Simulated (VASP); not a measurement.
Runs of VASP 6.6.1 on FeNi3. The structure is that of space group I4/mmm (No. 139), or close to it. The cells are those of the table. 

| cell | gap on the mesh (eV) | pressure (GPa) |
| --- | --- | --- |
| a = 4.274 Å, angles 131.9, 131.9, 70.4°, 4 atoms | none | -9.1 |
| a = 4.120 Å, angles 131.9, 131.9, 70.4°, 4 atoms | none | 21.4 |
| a = 4.022 Å, angles 131.9, 131.9, 70.4°, 4 atoms | none | 50.8 |
| a = 4.214 Å, angles 131.9, 131.9, 70.4°, 4 atoms | none | (a) |

Alike in all rows: task single point; level PBEsol; potentials or basis VASP PAW PBE potentials, release 64 (Fe, Ni); no spin polarisation; k mesh 16 × 16 × 16; cutoff (eV) 520; smearing gaussian 0.1 eV.

Q: Fill in the values left out.

A: (a) 0.8.

Caveats: the PAW data sets were made with another functional, which shifts forces and pressure a little; the run has no spin polarisation; the cell stands under pressure (at least some runs); the cell stands under tension (at least some runs).

A gap of «none» marks levels without a gap at the run's occupations.

Cost: 4 timed runs behind this (PBEsol single point; inputs of 4 atoms) took 3.2 to 4 min of wall time each, on one MPI rank of Intel Xeon 6975P-C (Granite Rapids). Launch command: `mpirun -np 1 vasp_std > vasp.out`. The hosts were shared with other jobs, which can slow a run.
